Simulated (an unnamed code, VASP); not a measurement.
## Two plane-wave programs on Si2Bi

```xyz
6
Lattice="3.7292 0.0000 0.0000 -1.8646 3.2296 0.0000 0.0000 0.0000 11.5169" Properties=species:S:1:pos:R:3 pbc="T T T"
Si    0.0000    2.1531   11.0388
Si    1.8646    1.0765    5.2803
Si    0.0000    2.1531    6.2366
Si    1.8646    1.0765    0.4782
Bi    1.8646    1.0765    8.6377
Bi    0.0000    2.1531    2.8792
```

Change from the starting cell: species swapped into the VS2 type (P6_3/mmc, No. 194).

Alike in both runs: task relaxation of cell and atoms; functional PBE; k mesh 12 × 12 × 4; occupations gaussian, width 0.1 eV; no spin polarisation.

|  | VASP | unnamed code |
| --- | --- | --- |
| version | VASP 6.6.1 | unnamed code |
| potentials or method | VASP PAW PBE potentials, release 64 (Si, Bi_d) | scalar-relativistic, plane waves, PAW |
| plane-wave cutoff (eV) | 600 | 420 |
| valence electrons in the cell | 46 | 46 |

|  | VASP | unnamed code | unnamed code less VASP |
| --- | --- | --- | --- |
| gap on the k mesh at the Fermi level, each at its own relaxed structure (eV) | none | none | - |
| relaxed volume (Å³/atom) | 22.97 | 22.97 | +0.001 |
| relaxed length of the cell vector where the two differ most in proportion (Å) | 11.432 | 11.438 | +0.0062 |

A gap of «none» marks a metal or a gap that the smearing closes.

Neither program's run includes spin-orbit coupling.

Run times:

|  | VASP | unnamed code |
| --- | --- | --- |
| wall time | not given | 95 s |
| run on | 1 core | 1 thread |
| processor | virtual AMD Turin | Intel Xeon Platinum 8259CL (Skylake/Cascade Lake) |
| launch command | `mpirun -np 1 vasp_std > vasp.out` | `dft run input.yaml --threads 1 --pin off --max-ram 2560MiB --backend cpu --events-out ev --progress --plain --runs-dir out` |

Each time is that of a single run on a host shared with other jobs, which can slow it. The unnamed code's time covers its whole relaxation, of 6 steps. The unnamed code was a development build. These times show the scale of the cost.
